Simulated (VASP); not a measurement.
Input of a VASP 6.6.1 run:

The input INCAR:

```
  ALGO = Normal
  DIPOL = 0.5 0.5 0.644
  EDIFF = 1E-6
  ENCUT = 420
  GGA = PE
  GGA_COMPAT = False
  IDIPOL = 3
  ISIF = 2
  ISMEAR = 0
  LASPH = True
  LCHARG = True
  LDIPOL = True
  LNONCOLLINEAR = True
  LORBIT = 11
  LORBMOM = True
  LREAL = False
  LSORBIT = True
  LVACPOTAV = True
  LVHAR = True
  LWAVE = False
  MAGMOM = 0 0 0 0 0 0
  NBANDS = 20
  NELM = 200
  NELMDL = -8
  PREC = Accurate
  SIGMA = 0.04
```

Contents of KPOINTS:

```
k-points
0
Gamma
  12 12 1
```

The input POSCAR:

```
BAs
1.0
    3.3719663550      0.0000000000      0.0000000000
   -1.6859831775      2.9202085242      0.0000000000
    0.0000000000      0.0000000000     21.0600000000
B As
1 1
Direct
    0.3333333333      0.6666666667      0.6451320145
    0.0000000000      0.0000000000      0.6436362220
```

Potentials or basis: VASP PAW PBE potentials, release 64 (B, As).

Command:

```console
$ cat potpaw_PBE.64/B/POTCAR potpaw_PBE.64/As/POTCAR > POTCAR
$ mpirun -np 1 vasp_ncl > vasp.out
```

Q: Estimate the largest force.

A: 0.035 eV/Å.

Q: What does it give for the net moment?

A: 0.00 μB per cell.

Moments on the atoms (μB; x, y, z):
```
B   0.00 0.00 0.00
As  0.00 0.00 0.00
```

Cost: the PBE single point with spin-orbit coupling behind this (2 atoms in its input) took 12 min of wall time on one MPI rank of Intel Xeon 8259CL. The host was shared, so the time is rough.
